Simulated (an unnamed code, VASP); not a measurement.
## Rb2Cu in VASP and in the unnamed code

File INCAR:

```
SYSTEM = Rb2Cu
PREC     = Accurate       ! precision mode
ENCUT    = 600            ! plane-wave cutoff, eV
EDIFF    = 1E-6           ! SCF threshold, eV
ISMEAR   = 0              ! smearing method
SIGMA    = 0.1            ! smearing width, eV
LREAL    = .False.        ! projectors in reciprocal space
LASPH    = .True.         ! aspherical terms in the spheres
NELM     = 80             ! most SCF steps
ALGO     = Normal         ! electronic algorithm
ISIF     = 3              ! what is computed and relaxed
LWAVE    = .False.        ! write WAVECAR
LCHARG   = .False.        ! write CHGCAR
GGA      = PE             ! functional
IBRION   = 2              ! ionic algorithm
NSW      = 90             ! ionic steps
EDIFFG   = -0.04          ! ionic threshold
```

KPOINTS

```
Automatic mesh
0
Gamma
  6 6 4
  0 0 0
```

The input POSCAR:

```
Rb2Cu
1.0
    4.4155060200      0.0000000000      0.0000000000
   -2.2077530100      3.8239403900      0.0000000000
    0.0000000000      0.0000000000      5.1185896800
Rb Cu
2 1
Direct
    0.3333333300      0.6666666700      0.5000000000
    0.6666666700      0.3333333300      0.5000000000
    0.0000000000      0.0000000000      0.0000000000
```

Input for the unnamed code:

```yaml
crystal:
  lattice:
    - [4.41550602, 0.0, 0.0]
    - [-2.20775301, 3.82394039, 0.0]
    - [0.0, 0.0, 5.11858968]
  atoms:
    - { symbol: Rb, position: [0.33333333, 0.66666667, 0.5] }
    - { symbol: Rb, position: [0.66666667, 0.33333333, 0.5] }
    - { symbol: Cu, position: [0.0, 0.0, 0.0] }
basis:
  ecutwfc: 420
kpoints:
  mp_grid: { grid: [6, 6, 4] }
hamiltonian:
  xc: pbe
scf:
  occupations: { method: gaussian, width: 0.1 }
  lower_state_search: "off"
output:
  forces: true
  stress: true
  eigenvalues: true
relax:
  adjacent_minimum: "off"
  f_tol: 0.04
  max_steps: 70
  cell: { stress_tol: 0.4 }
```

Change from the starting cell: species swapped into the ErB2 type (P6/mmm, No. 191).

Alike in both runs: task relaxation of cell and atoms; functional PBE; k mesh 6 × 6 × 4; occupations gaussian, width 0.1 eV; no spin polarisation.

```csv
,VASP,unnamed code
version,VASP 6.6.1,unnamed code
potentials or method,"VASP PAW PBE potentials, release 64 (Rb_sv, Cu)","scalar-relativistic, plane waves, PAW"
plane-wave cutoff (eV),600,420
valence electrons in the cell,29,37
```

```csv
,VASP,unnamed code,unnamed code less VASP
"gap on the k mesh at the Fermi level, each at its own relaxed structure (eV)",none,none,-
relaxed volume (Å³/atom),45.91,45.11,-0.795
relaxed length of the cell vector where the two differ most in proportion (Å),6.173,6.120,-0.0534
```

A gap of «none» marks a metal or a gap that the smearing closes. VASP's potentials hold 29 valence electrons a cell and the unnamed code's 37, so a difference there can come from the potentials and not from the codes.

Noted on VASP's run: the volume moved by over 15 %.

How long it took:

- unnamed code: 43 s of wall time on 1 thread of an Arm Neoverse V2, started by `dft run input.yaml --threads 1 --pin off --max-ram 2048MiB --backend cpu --events-out ev --progress --plain --runs-dir out`.

Each run was timed once on a host shared with other jobs, which can slow it. The unnamed code's time covers its whole relaxation, of 15 steps. The unnamed code was a development build. These times show the scale of the cost.
